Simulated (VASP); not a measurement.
Input of a VASP 6.6.1 run:

Contents of INCAR:

```
PREC = Accurate
ENCUT = 600
EDIFF = 1E-6
ISMEAR = 0
SIGMA = 0.02
LREAL = F
LASPH = T
NELM = 80
ALGO = Normal
ISIF = 3
LWAVE = F
LCHARG = F
GGA = PE
IBRION = 2
NSW = 70
EDIFFG = -0.008
PSTRESS = 30.0
```

The input KPOINTS:

```
Automatic mesh
0
Gamma
  12 12 6
```

The input POSCAR:

```
GaN
1.0
    3.1881984795      0.0000000000      0.0000000000
   -1.5940992398      2.7610608755      0.0000000000
    0.0000000000      0.0000000000      5.1940135341
Ga N
2 2
Direct
    0.6666666667      0.3333333333      0.4991348646
    0.3333333333      0.6666666667      0.9991348646
    0.6666666667      0.3333333333      0.8758651354
    0.3333333333      0.6666666667      0.3758651354
```

Potentials or basis: VASP PAW PBE potentials, release 64 (Ga_d, N).

Run with:

```console
$ cat potpaw_PBE.64/Ga_d/POTCAR potpaw_PBE.64/N/POTCAR > POTCAR
$ mpirun -np 1 vasp_std > vasp.out
```

(1) What does it give for the relaxed cell?

(2) Estimate the relaxed volume.

(3) What does it give for the band gap on the k mesh?

Results:

(1) a = 3.200 Å, b = 3.200 Å, c = 5.214 Å, α = 90.00°, β = 90.00°, γ = 120.00°.

(2) 11.56 Å³/atom.

(3) 1.83 eV.

Caveat: the cell is relaxed towards a set pressure, so the run minimises the enthalpy, not the energy.

A run of the PBE cell relaxation behind this (4 atoms in its input) took 3.2 min of wall time on one MPI rank of Intel Xeon 6975P-C (Granite Rapids). The host was shared with other jobs, which can slow a run.
